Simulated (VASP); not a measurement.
A run of VASP 6.6.1:

The input INCAR:

```
SYSTEM = CdS
ALGO = Normal
EDIFF = 1E-6
ENCUT = 500
GGA = PE
GGA_COMPAT = .False.
ISIF = 2
ISMEAR = 0
LASPH = .True.
LCHARG = .False.
LREAL = .False.
LWAVE = .False.
NBANDS = 16
NELM = 120
PREC = Accurate
SIGMA = 0.02
```

Contents of KPOINTS:

```
k-points
0
Gamma
  8 8 8
  0 0 0
```

Contents of POSCAR:

```
CdS
1.0
    0.0000000000      2.9634773802      2.9634773802
    2.9634773802      0.0000000000      2.9634773802
    2.9634773802      2.9634773802      0.0000000000
Cd S
1 1
Direct
    0.0000000000      0.0000000000      0.0000000000
    0.2500000000      0.2500000000      0.2500000000
```

Potentials or basis: VASP PAW PBE potentials, release 64 (Cd, S).

The run is started by

```console
$ cat potpaw_PBE.64/Cd/POTCAR potpaw_PBE.64/S/POTCAR > POTCAR
$ mpirun -np 1 vasp_std > vasp.out
```

Hardware: 1 thread of Intel(R) Xeon(R) Processor (Emerald Rapids) (shared host).

Estimate the wall time of this run.

Run time: 16 s on 1 thread of Intel(R) Xeon(R) Processor (Emerald Rapids), with other jobs on the host, peak memory 0.18 GiB. Counts: scf iterations 14, k points 29.
